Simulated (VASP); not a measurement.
Set up this calculation in VASP 6.6.1, as the native input.

* Task: electric field gradients
* Functional: PBE
* Potentials or basis: VASP PAW PBE potentials, release 64 (Co, C, N)
* Cutoff: 520 eV
* k mesh: 5 × 4 × 4
* Occupations: fermi-dirac, width 0.02 eV
* Spin: collinear spin, antiferromagnetic start
* Starting moments: [3.0, -3.0, 0.0, 0.0, 0.0, 0.0, 0.0, 0.0, 0.0, 0.0, 0.0, 0.0, 0.0, 0.0, 0.0, 0.0, 0.0, 0.0, 0.0, 0.0, 0.0, 0.0] μB
* Hubbard terms: Co d U = 3.4 eV
* Dipole correction: no
* Further INCAR settings: LREAL = Auto; ALGO = Normal; EDIFF = 1e-08; NBANDS = 76

The structure of CoC4N6 lies in POSCAR:

```
CoC4N6
1.0
    5.9748000000      0.0000000000      0.0000000000
    0.0000000000      7.0433000000      0.0000000000
    0.0000000000      0.0000000000      7.4039000000
Co C N
2 8 12
Direct
    0.0000000000      0.0000000000      0.0000000000
    0.5000000000      0.5000000000      0.5000000000
    0.2479596218      0.8400992731      0.6533800086
    0.7520403782      0.1599007269      0.6533800086
    0.2520403782      0.3400992731      0.8466199914
    0.7479596218      0.6599007269      0.8466199914
    0.7520403782      0.1599007269      0.3466199914
    0.2479596218      0.8400992731      0.3466199914
    0.7479596218      0.6599007269      0.1533800086
    0.2520403782      0.3400992731      0.1533800086
    0.1971564213      0.8955517882      0.7966968542
    0.8028435787      0.1044482118      0.7966968542
    0.3028435787      0.3955517882      0.7033031458
    0.6971564213      0.6044482118      0.7033031458
    0.8028435787      0.1044482118      0.2033031458
    0.1971564213      0.8955517882      0.2033031458
    0.6971564213      0.6044482118      0.2966968542
    0.3028435787      0.3955517882      0.2966968542
    0.1853675531      0.2664940026      0.0000000000
    0.8146324469      0.7335059974      0.0000000000
    0.3146324469      0.7664940026      0.5000000000
    0.6853675531      0.2335059974      0.5000000000
```

These files were run (other wordings do the same):

INCAR

```
PREC = Accurate
ENCUT = 520
EDIFF = 1E-8
ISMEAR = -1
SIGMA = 0.02
LREAL = Auto
LASPH = T
NELM = 150
ALGO = Normal
ISIF = 2
LWAVE = F
LCHARG = F
ISPIN = 2
MAGMOM = 3 -3 0 0 0 0 0 0 0 0 0 0 0 0 0 0 0 0 0 0 0 0
LORBIT = 11
LMAXMIX = 4
LDAU = T
LDAUTYPE = 2
LDAUL = 2 -1 -1
LDAUU = 3.4 0 0
LDAUJ = 0 0 0
LDAUPRINT = 1
GGA = PE
LEFG = T
NBANDS = 76
KPAR = 4
```

KPOINTS

```
Automatic mesh
0
Gamma
  5 4 4
```

Potentials or basis: VASP PAW PBE potentials, release 64 (Co, C, N).

Command:

```bash
$ cat potpaw_PBE.64/Co/POTCAR potpaw_PBE.64/C/POTCAR potpaw_PBE.64/N/POTCAR > POTCAR
$ mpirun -np 4 vasp_std > vasp.out
```

It gave:

```yaml
Pressure: 2.2 GPa
Largest_force: 0.275 eV/Å
Band_gap_on_the_k_mesh: 2.61 eV (least direct gap 2.63 eV)
Net_moment: 0.00 μB per cell
Site_moments: Co +2.70, -2.70; C +0.01, -0.01 (each value once); N +0.02, -0.02 (each value once) μB
Largest_electric_field_gradient_by_atom: Co +140.7; C -38.7; N -38.0, +72.7 (each value once) V/Å²
Valence_electrons_inside_the_program's_atomic_spheres: Co 7.85; C 2.72; N 3.88, 3.97 (each value once)
```

Caveat: the antiferromagnetic order is the one typed at the start, and another may lie lower; without QUAD_EFG the Cq values of the log hold for a quadrupole moment of 1 mb, not for the nuclei.

It took 12 min on 4 MPI ranks on AMD EPYC 9R45 96-Core Processor (Zen 5), with other jobs on the host, peak memory 1 GiB a rank.
